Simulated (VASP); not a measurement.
A run of VASP 6.6.1:

Contents of POSCAR:

```
BaTiO3
1.0
   -4.0673626300     -4.0673626300      0.0000000000
   -4.0673626300      4.0673626300      0.0000000000
    0.0000000000      0.0000000000     -4.0673626300
Ba Ti O
2 2 6
Direct
    0.0000000000      0.5000000000      0.5000000000
    0.5000000000      0.0000000000      0.5000000000
    0.0000000000      0.0000000000      0.0000000000
    0.5000000000      0.5000000000      0.0000000000
    0.7500000000      0.7500000000      0.0000000000
    0.2500000000      0.2500000000      0.0000000000
    0.7500000000      0.2500000000      0.0000000000
    0.2500000000      0.7500000000      0.0000000000
    0.0000000000      0.0000000000      0.5000000000
    0.5000000000      0.5000000000      0.5000000000
```

The input INCAR.step1:

```
SYSTEM = BaTiO3
PREC = Accurate ; ENCUT = 520
ISMEAR = -1 ; SIGMA = 0.1
LREAL = .False. ; LASPH = .True.
NELM = 80 ; NBANDS = 51
GGA = PE ; ALGO = Normal
EDIFF = 1E-4 ; LWAVE = .True.
LCHARG = .False.
```

File INCAR.step2:

```
SYSTEM = BaTiO3
PREC = Accurate ; ENCUT = 520
EDIFF = 1E-6 ; ISMEAR = -1
SIGMA = 0.1 ; LREAL = .False.
LASPH = .True. ; NELM = 80
ALGO = Normal ; ISIF = 2
LWAVE = .False. ; LCHARG = .True.
METAGGA = R2SCAN ; LMIXTAU = .True.
LELF = .True. ; LVHAR = .True.
NBANDS = 51 ; ISTART = 1
```

Contents of KPOINTS:

```
regular mesh
0
Gamma
  5 5 6
  0 0 0
```

Potentials or basis: VASP PAW PBE potentials, release 64 (Ba_sv, Ti_sv, O).

The run is started by

```sh
$ cat potpaw_PBE.64/Ba_sv/POTCAR potpaw_PBE.64/Ti_sv/POTCAR potpaw_PBE.64/O/POTCAR > POTCAR
$ cp INCAR.step1 INCAR
$ mpirun -np 1 vasp_std > vasp.out
$ cp INCAR.step2 INCAR
$ mpirun -np 1 vasp_std > vasp.out
```

Hardware: 1 thread of Intel(R) Xeon(R) 6975P-C (Granite Rapids) (shared host).

Q: How long does it take, and how much memory?

A: Run time: 4.9 min on 1 thread of Intel(R) Xeon(R) 6975P-C (Granite Rapids) (shared host), peak memory 0.36 GiB. Counts: k points 24.
